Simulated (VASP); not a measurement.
A run of VASP 6.6.1 is set up as follows.

The input INCAR:

```
SYSTEM = SbP5
ALGO = Normal
EDIFF = 1E-7
ENCUT = 520
GGA = PE
ISIF = 2
ISMEAR = 0
LASPH = .TRUE.
LCHARG = .FALSE.
LREAL = .FALSE.
LWAVE = .FALSE.
NBANDS = 24
NELM = 100
PREC = Accurate
SIGMA = 0.1
```

The input KPOINTS:

```
k-points
0
G
  3 3 4
  0 0 0
```

Contents of POSCAR:

```
SbP5
1.0
    5.9752985400      0.0000000000      0.0000000000
   -2.9876492700      5.1747603300      0.0000000000
    0.0000000000      0.0000000000      5.6168289400
Sb P
1 5
Direct
    0.0000000000      0.0000000000      0.0000000000
    0.6781055900      0.0000000000      0.5000000000
    0.3218944100      0.3218944100      0.5000000000
    0.0000000000      0.6781055900      0.5000000000
    0.6666666700      0.3333333300      0.0000000000
    0.3333333300      0.6666666700      0.0000000000
```

Potentials or basis: VASP PAW PBE potentials, release 64 (Sb, P).

Launch:

```bash
$ cat potpaw_PBE.64/Sb/POTCAR potpaw_PBE.64/P/POTCAR > POTCAR
$ mpirun -np 1 vasp_std > vasp.out
```

Problem. Estimate the largest force.

Solution. 0.510 eV/Å.

Problem. Estimate the band gap on the k mesh.

Solution. Zero (bands 15 and 16 overlap by 1.31 eV).

Problem. Estimate the pressure.

Solution. -15.0 GPa.

Stress tensor (GPa, compression positive):
```
-15.10   0.00   0.00
  0.00 -15.10   0.00
  0.00   0.00 -14.74
```

Caveat: the k points lie up to 0.40 Å⁻¹ apart, too coarse for converged energies and pressures of a metal; spin-orbit coupling is left out, which moves the levels of the heavy elements.

Timing: the PBE single point behind this (6 atoms in its input) took 58 s (wall time) on one MPI rank of Intel Xeon Platinum 8375C (Ice Lake). The host was shared, so the time is rough.
